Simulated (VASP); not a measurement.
# Sr3Pb in VASP: notebook

Runs on Sr3Pb. Level: LDA. Tasks: single point.

Program: VASP 6.6.1. These are calculated values, not measurements. Logs are shortened: lines on timing, memory, paths and dates and some standing lists are left out, and cuts for length are marked.

**1. The cell of the first run**

The structure is cubic, space group Pm-3m (No. 221). Conventional cell: a = 5.411 Å, b = 5.411 Å, c = 5.411 Å, α = 90.00°, β = 90.00°, γ = 90.00°. Sr (site symmetry 4/mmm) has 8 Sr at 3.83 Å and 4 Pb at 3.83 Å within 5.0 Å. Pb (site symmetry m-3m) has 12 Sr at 3.83 Å within 5.0 Å.

**2. Single point, LDA**

INCAR

```
SYSTEM = Sr3Pb
PREC = Accurate
ENCUT = 500
EDIFF = 1E-6
ISMEAR = -1
SIGMA = 0.01
LREAL = .FALSE.
LASPH = .TRUE.
NELM = 120
ALGO = Normal
ISIF = 2
LWAVE = .FALSE.
LCHARG = .FALSE.
NBANDS = 30
GGA_COMPAT = .FALSE.
```

KPOINTS

```
Automatic mesh
0
G
  2 2 2
  0 0 0
```

POSCAR

```
Sr3Pb
1.0
    5.4109010000      0.0000000000      0.0000000000
    0.0000000000      5.4109010000      0.0000000000
    0.0000000000      0.0000000000      5.4109010000
Sr Pb
3 1
Direct
    0.5000000000      0.0000000000      0.5000000000
    0.0000000000      0.5000000000      0.5000000000
    0.5000000000      0.5000000000      0.0000000000
    0.0000000000      0.0000000000      0.0000000000
```

Potentials or basis: VASP PAW LDA potentials, release 64 (Sr_sv, Pb_d).

The run is started by

```console
cat potpaw_LDA.64/Sr_sv/POTCAR potpaw_LDA.64/Pb_d/POTCAR > POTCAR
mpirun -np 1 vasp_std > vasp.out
```

OUTCAR:

```text
SYSTEM = Sr3Pb
   PREC = Accurate
   ENCUT = 500
   EDIFF = 1E-6
   ISMEAR = -1
   LREAL = .FALSE.
   LASPH = .TRUE.
   NELM = 120
   ISIF = 2

 ion  position               nearest neighbor table
   1  0.500  0.000  0.500-   2 3.83   3 3.83   4 3.83   3 3.83   4 3.83   2 3.83   3 3.83   3 3.83
                             2 3.83   4 3.83   4 3.83   2 3.83
   2  0.000  0.500  0.500-   1 3.83   3 3.83   4 3.83   3 3.83   4 3.83   1 3.83   4 3.83   4 3.83
                             1 3.83   3 3.83   3 3.83   1 3.83
   3  0.500  0.500  0.000-   1 3.83   2 3.83   4 3.83   1 3.83   2 3.83   1 3.83   4 3.83   1 3.83
                             2 3.83   4 3.83   2 3.83   4 3.83
   4  0.000  0.000  0.000-   1 3.83   2 3.83   3 3.83   1 3.83   2 3.83   2 3.83   3 3.83   2 3.83
                             1 3.83   3 3.83   1 3.83   3 3.83

  LATTYP: Found a simple cubic cell.
 ALAT       =     5.4109010000

  Lattice vectors:

 A1 = (   5.4109010000,   0.0000000000,   0.0000000000)
 A2 = (   0.0000000000,   5.4109010000,   0.0000000000)
 A3 = (   0.0000000000,   0.0000000000,   5.4109010000)

Analysis of symmetry for initial positions (statically):
=====================================================================
 Subroutine PRICEL returns:
 Original cell was already a primitive cell.

 Routine SETGRP: Setting up the symmetry group for a
 simple cubic supercell.

 Subroutine GETGRP returns: Found 48 space group operations
 (whereof 48 operations were pure point group operations)
 out of a pool of 48 trial point group operations.

The static configuration has the point symmetry O_h .

Analysis of symmetry for dynamics (positions and initial velocities):
=====================================================================
 Subroutine PRICEL returns:
 Original cell was already a primitive cell.

 Routine SETGRP: Setting up the symmetry group for a
 simple cubic supercell.

 Subroutine GETGRP returns: Found 48 space group operations
 (whereof 48 operations were pure point group operations)
 out of a pool of 48 trial point group operations.

The dynamic configuration has the point symmetry O_h .

 Subroutine INISYM returns: Found 48 space group operations
 (whereof 48 operations are pure point group operations),
 and found     1 'primitive' translations

----------------------------------------------------------------------------------------

                                     Primitive cell

  volume of cell :     158.4195

  direct lattice vectors                    reciprocal lattice vectors
     5.410901000  0.000000000  0.000000000     0.184812104  0.000000000  0.000000000
     0.000000000  5.410901000  0.000000000     0.000000000  0.184812104  0.000000000
     0.000000000  0.000000000  5.410901000     0.000000000  0.000000000  0.184812104

  length of vectors
     5.410901000  5.410901000  5.410901000     0.184812104  0.184812104  0.184812104

  position of ions in fractional coordinates (direct lattice)
     0.500000000  0.000000000  0.500000000
     0.000000000  0.500000000  0.500000000
     0.500000000  0.500000000  0.000000000
     0.000000000  0.000000000  0.000000000

  ion indices of the primitive-cell ions
   primitive index   ion index
                 1           1
                 2           2
                 3           3
                 4           4

----------------------------------------------------------------------------------------

 KPOINTS: Automatic mesh

Automatic generation of k-mesh.
 Grid dimensions read from file:
 generate k-points for:    2    2    2

 Generating k-lattice:

  Cartesian coordinates                     Fractional coordinates (reciprocal lattice)
     0.092406052  0.000000000  0.000000000     0.500000000  0.000000000  0.000000000
     0.000000000  0.092406052  0.000000000     0.000000000  0.500000000  0.000000000
     0.000000000  0.000000000  0.092406052     0.000000000  0.000000000  0.500000000

  Length of vectors
     0.092406052  0.092406052  0.092406052

  Shift w.r.t. Gamma in fractional coordinates (k-lattice)
     0.000000000  0.000000000  0.000000000

 Subroutine IBZKPT returns following result:
 ===========================================

 Found      4 irreducible k-points:

 Following reciprocal coordinates:
            Coordinates               Weight
  0.000000  0.000000  0.000000      1.000000
  0.500000  0.000000  0.000000      3.000000
  0.500000  0.500000  0.000000      3.000000
  0.500000  0.500000  0.500000      1.000000
   k-points           NKPTS =      4   k-points in BZ     NKDIM =      4   number of bands    NBANDS=     30
   number of dos      NEDOS =    301   number of ions     NIONS =      4
   total plane-waves  NPLWV =  64000
   dimension x,y,z NGX =    40 NGY =   40 NGZ =   40
   dimension x,y,z NGXF=    80 NGYF=   80 NGZF=   80
   ions per type =               3   1
   NGX,Y,Z   is equivalent  to a cutoff of  12.29, 12.29, 12.29 a.u.
   NGXF,Y,Z  is equivalent  to a cutoff of  24.58, 24.58, 24.58 a.u.
 SYSTEM =  Sr3Pb
   PREC   = accura    normal or accurate (medium, high low for compatibility)
   ISTART =      0    job   : 0-new  1-cont  2-samecut
   ICHARG =      2    charge: 1-file 2-atom 10-const
   ISPIN  =      1    spin polarized calculation?
   LNONCOLLINEAR =      F non collinear calculations
   LSORBIT =      F    spin-orbit coupling
   LASPH  =      T    aspherical Exc in radial PAW
   ENCUT  =  500.0 eV  36.75 Ry    6.06 a.u.   9.87  9.87  9.87*2*pi/ulx,y,z
   NELM   =    120;   NELMIN=  2; NELMDL= -5     # of ELM steps
   EDIFF  = 0.1E-05   stopping-criterion for ELM
   LREAL  =      F    real-space projection
   EDIFFG = 0.1E-04   stopping-criterion for IOM
   NSW    =      0    number of steps for IOM
   IBRION =     -1    ionic relax: 0-MD 1-quasi-New 2-CG
   NFREE  =      0    steps in history (QN), initial steepest desc. (CG)
   ISIF   =      2    stress and relaxation
   ISYM   =      2    0-nonsym 1-usesym 2-fastsym
   POTIM  = 0.5000    time-step for ionic-motion
   TEBEG  =    0.0;   TEEND  =   0.0 temperature during run
   PSTRESS=    0.0 pullay stress
   NELECT =      44.0000    total number of electrons
   NUPDOWN=      -1.0000    fix difference up-down
   EMIN   =  10.00;   EMAX   =-10.00  energy-range for DOS
   EFERMI =   0.00;   METHOD = LEGACY
   ISMEAR =    -1;   SIGMA  =   0.01  broadening in eV -4-tet -1-fermi 0-gaus
   EFERMI_NEDOS =   21; number of points for ismear=-14 and -15
   IALGO  =     38    algorithm
   IMIX   =      4    mixing-type and parameters
     AMIX     =   0.40;   BMIX     =  1.00
     AMIX_MAG =   1.60;   BMIX_MAG =  1.00
  volume/ion in A,a.u.               =      39.60       267.27
  Fermi-wavevector in a.u.,A,eV,Ry     =   1.068127  2.018467 15.522816  1.140895
  Thomas-Fermi vector in A             =   2.203765
   LORBIT       =      0    0 simple, 1 ext, 2 COOP (PROOUT), +10 PAW based schemes
   GGA     = CA    functional components
   LHFCALC =     F    Hartree Fock is set to
   AEXX    =    0.0000 exact exchange contribution
   IVDW    =     0    specifies the selected vdW correction
   LEPSILON=     F    determine dielectric tensor
   LRPA    =     F    only Hartree local field effects (RPA)
 non-spin polarized calculation
  energy-cutoff  :      500.00
  volume of cell :      158.42
 maximum number of plane-waves:      4068
 NGX is ok and might be reduce to    40
   NGX = 19   NGY = 19   NGZ = 19

 number of electron      44.0000005 magnetization

 Free energy of the ion-electron system (eV)
  ---------------------------------------------------
  ext. energy  EPLUGINS =         0.00000000
  ---------------------------------------------------
  free energy    TOTEN  =       -10.98986387 eV

  energy without entropy =      -10.98508636  energy(sigma->0) =      -10.98747511

 E-fermi :   2.9159     XC(G=0):  -8.7627

 val. band max:        2.5220518768   @ k =   0.5000   0.0000   0.0000
 cond. band min:       2.9228057330   @ k =   0.0000   0.0000   0.0000
 fundamental gap:      0.4007538562
 Fermi energy:         2.9158720329

 k-point     1 :       0.0000    0.0000    0.0000
  band No.  band energies     occupation
      1     -32.9741      2.00000
      2     -32.9125      2.00000
      3     -32.9125      2.00000
      4     -15.2662      2.00000
      5     -15.2662      2.00000
      6     -15.2662      2.00000
[... 22 lines left out ...]
     29       6.7186      0.00000
     30       6.7186      0.00000

 k-point     2 :       0.5000    0.0000    0.0000
  band No.  band energies     occupation
      1     -32.9535      2.00000
      2     -32.9330      2.00000
      3     -32.9124      2.00000
      4     -15.1953      2.00000
      5     -15.1953      2.00000
      6     -15.1143      2.00000
[... 22 lines left out ...]
     29       5.7198      0.00000
     30       6.1096      0.00000

 k-point     3 :       0.5000    0.5000    0.0000
  band No.  band energies     occupation
      1     -32.9329      2.00000
      2     -32.9328      2.00000
      3     -32.9328      2.00000
      4     -15.2467      2.00000
      5     -15.2307      2.00000
      6     -15.0718      2.00000
[... 22 lines left out ...]
     29       5.7281      0.00000
     30       6.2152      0.00000

 k-point     4 :       0.5000    0.5000    0.5000
  band No.  band energies     occupation
      1     -32.9327      2.00000
      2     -32.9327      2.00000
      3     -32.9327      2.00000
      4     -15.3940      2.00000
      5     -15.2397      2.00000
      6     -15.2397      2.00000
[... 22 lines left out ...]
     29       5.5435      0.00000
     30       6.3588      0.00000

------------------------ aborting loop because EDIFF is reached ----------------------------------------

  FORCE on cell =-STRESS in cart. coord.  units (eV):
  Direction    XX          YY          ZZ          XY          YZ          ZX
  --------------------------------------------------------------------------------------
  -------------------------------------------------------------------------------------
  Total       -1.7634826     -1.7634826     -1.7634826      0.0000000     -0.0000000      0.0000000
  in kB      -17.8349949    -17.8349949    -17.8349949      0.0000000     -0.0000000      0.0000000
  external PRESSURE =     -17.8349949 kB  Pullay stress =       0.0000000 kB

 VOLUME and BASIS-vectors are now :
 -----------------------------------------------------------------------------
  energy-cutoff  :      500.00
  volume of cell :      158.42
      direct lattice vectors                 reciprocal lattice vectors
     5.410901000  0.000000000  0.000000000     0.184812104  0.000000000  0.000000000
     0.000000000  5.410901000  0.000000000     0.000000000  0.184812104  0.000000000
     0.000000000  0.000000000  5.410901000     0.000000000  0.000000000  0.184812104

 POSITION                                       TOTAL-FORCE (eV/Angst)
 -----------------------------------------------------------------------------------
      2.70545      0.00000      2.70545         0.000000      0.000000      0.000000
      0.00000      2.70545      2.70545         0.000000      0.000000      0.000000
      2.70545      2.70545      0.00000         0.000000      0.000000      0.000000
      0.00000      0.00000      0.00000         0.000000      0.000000      0.000000
 -----------------------------------------------------------------------------------
    total drift:                               -0.000000     -0.000000     -0.000000

  FREE ENERGIE OF THE ION-ELECTRON SYSTEM (eV)
  ---------------------------------------------------
  free  energy   TOTEN  =       -10.9898638655 eV

  energy  without entropy=      -10.9850863643  energy(sigma->0) =      -10.98747511
```

It used 18 s of CPU time on 1 thread of Intel Xeon 8481C (shared host).

What came out:

```yaml
Free_energy: -10.9899 eV
Pressure: -1.8 GPa
Band_gap_on_the_k_mesh: zero (bands 22 and 23 overlap by 0.55 eV)
```

Caveat: the k points lie up to 0.58 Å⁻¹ apart, too coarse for converged energies and pressures of a metal; spin-orbit coupling is left out, which moves the levels of the heavy elements.

**3. Single point, LDA**

INCAR

```
ALGO = Normal
EDIFF = 1E-6
ENCUT = 500
GGA = CA
GGA_COMPAT = False
ISIF = 2
ISMEAR = -1
LASPH = True
LCHARG = False
LREAL = False
LWAVE = False
NBANDS = 30
NELM = 120
PREC = Accurate
SIGMA = 0.01
```

KPOINTS

```
k-points
0
Gamma
  2 2 2
```

POSCAR

```
Sr3Pb
1.0
    5.4109010000      0.0000000000      0.0000000000
    0.0000000000      5.4109010000      0.0000000000
    0.0000000000      0.0000000000      5.4109010000
Sr Pb
3 1
Direct
    0.5000602626      0.0031897699      0.5002475010
   -0.0041368239      0.5079872017      0.5082313747
    0.4953624709      0.4926453047     -0.0064736191
    0.0036849678     -0.0016163399     -0.0008479366
```

Potentials or basis: VASP PAW LDA potentials, release 64 (Sr_sv, Pb_d).

The run is started by

```console
cat potpaw_LDA.64/Sr_sv/POTCAR potpaw_LDA.64/Pb_d/POTCAR > POTCAR
mpirun -np 1 vasp_std > vasp.out
```

It took 36 s on 1 thread of Intel Xeon 8481C, shared host; peak memory 0.21 GiB.

The run converged. Its results:

| Property | Result |
| --- | --- |
| Free energy | -10.9839 eV |
| Pressure | -1.8 GPa |
| Largest force | 0.241 eV/Å |
| Band gap on the k mesh | zero (bands 22 and 23 overlap by 0.52 eV) |

Forces on the atoms (eV/Å):
```
Sr  -0.073 -0.068 -0.053
Sr   0.053  0.012 -0.088
Sr  -0.053  0.071  0.224
Pb   0.073 -0.015 -0.084
```

Stress tensor (GPa, compression positive):
```
-1.73  0.00  0.00
 0.00 -1.85  0.02
 0.00  0.02 -1.87
```

Levels at points of the mesh, in eV from the Fermi level:
```
           k point  band 18  band 19  band 20  band 21  band 22  band 23  band 24  band 25  band 26  band 27
(0.00, 0.00, 0.00)    -8.08    -2.10     0.00     0.01     0.01     0.15     0.16     0.85     0.85     0.85
(0.50, 0.00, 0.00)    -7.79    -2.87    -0.58    -0.58    -0.36     0.77     1.24     1.28     1.88     1.89
(0.00, 0.50, 0.00)    -7.79    -2.87    -0.58    -0.57    -0.36     0.77     1.25     1.27     1.88     1.88
(0.00, 0.00, 0.50)    -7.79    -2.87    -0.58    -0.57    -0.37     0.77     1.23     1.27     1.88     1.89
(0.50, 0.50, 0.00)    -7.68    -2.02    -2.02    -0.76    -0.49     1.29     1.31     1.31     2.17     2.17
(0.00, 0.50, 0.50)    -7.68    -2.03    -2.02    -0.76    -0.49     1.29     1.32     1.32     2.16     2.16
(0.50, 0.00, 0.50)    -7.68    -2.02    -2.02    -0.76    -0.49     1.29     1.32     1.33     2.16     2.16
(0.50, 0.50, 0.50)    -7.73    -0.94    -0.93    -0.93    -0.51    -0.51    -0.51     1.15     2.62     2.66
```

Caveat: the k points lie up to 0.58 Å⁻¹ apart, too coarse for converged energies and pressures of a metal; spin-orbit coupling is left out, which moves the levels of the heavy elements.

(Part 1 of 2 ends here.)

The gap in the log of VASP goes by the Fermi energy; the results here count the filled bands.